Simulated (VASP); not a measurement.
A run of VASP 6.6.1:

File INCAR:

```
SYSTEM = SnO2
PREC     = Accurate       ! precision mode
ENCUT    = 520            ! plane-wave cutoff, eV
EDIFF    = 1E-6           ! SCF threshold, eV
ISMEAR   = 0              ! smearing method
SIGMA    = 0.1            ! smearing width, eV
LREAL    = .False.        ! projectors in reciprocal space
LASPH    = .True.         ! aspherical terms in the spheres
NELM     = 100            ! most SCF steps
ALGO     = Normal         ! electronic algorithm
ISIF     = 2              ! what is computed and relaxed
LWAVE    = .False.        ! write WAVECAR
LCHARG   = .False.        ! write CHGCAR
LDIPOL   = .True.       
IDIPOL   = 3            
DIPOL    = 0.5 0.5 0.293
GGA      = PE             ! functional
IVDW     = 12             ! dispersion correction
NBANDS   = 35             ! bands
```

The input KPOINTS:

```
regular mesh
0
Gamma
  6 6 1
  0 0 0
```

File POSCAR:

```
SnO2
1.0
    2.7750985690      0.0000000000      0.0000000000
    0.0000000000      2.7750985690      0.0000000000
    0.0000000000      0.0000000000     35.8088004400
Sn O
2 4
Direct
    0.0000000000      1.0000000000      0.2250932935
    0.0000000000      1.0000000000      0.3613547233
    0.5000000000      0.5000000000      0.2577744674
    0.5000000000      0.5000000000      0.1928804615
    0.5000000000      0.5000000000      0.3935675552
    0.5000000000      0.5000000000      0.3286735494
```

Potentials or basis: VASP PAW PBE potentials, release 64 (Sn_d, O).

Launch:

```sh
$ cat potpaw_PBE.64/Sn_d/POTCAR potpaw_PBE.64/O/POTCAR > POTCAR
$ mpirun -np 1 vasp_std > vasp.out
```

Hardware: 1 thread of Intel Xeon 8259CL, on a shared host.

Q: How long does it take, and how much memory?

A: Run time: 4.1 min on 1 thread of Intel Xeon 8259CL (shared host), peak memory 0.44 GiB. Counts: scf iterations 22, k points 10.
